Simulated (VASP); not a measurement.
NbSi (CsCl type), 2 atoms in the cell. It takes space group Pm-3m (No. 221, cubic). The conventional cell has a = 3.110 Å, b = 3.110 Å, c = 3.110 Å, α = 90.00°, β = 90.00°, γ = 90.00°. Nb (site symmetry m-3m) has 8 Si at 2.69 Å and 6 Nb at 3.11 Å within 3.6 Å. Si (site symmetry m-3m) has 8 Nb at 2.69 Å and 6 Si at 3.11 Å within 3.6 Å. 

```yaml
Program: VASP 6.6.1
Task: single point
Functional: LDA
Potentials_or_basis: VASP PAW LDA potentials, release 64 (Nb_sv, Si)
Cutoff: 500 eV
k_mesh: 14 × 14 × 14
Occupations: fermi-dirac, width 0.1 eV
Spin: no spin polarisation
Dipole_correction: no
Further_INCAR_settings: ALGO = Normal; EDIFF = 1e-06; NBANDS = 16
```

Potentials or basis: VASP PAW LDA potentials, release 64 (Nb_sv, Si).

Launch:

```console
$ cat potpaw_LDA.64/Nb_sv/POTCAR potpaw_LDA.64/Si/POTCAR > POTCAR
$ mpirun -np 1 vasp_std > vasp.out
```

Hardware: 1 thread of Intel(R) Xeon(R) Processor (Emerald Rapids), on a shared host.

Task: How long does it take, and how much memory?

Result: Run time: 19 s on 1 thread of Intel(R) Xeon(R) Processor (Emerald Rapids), on a shared host, peak memory 0.17 GiB. Counts: scf iterations 12, k points 120.
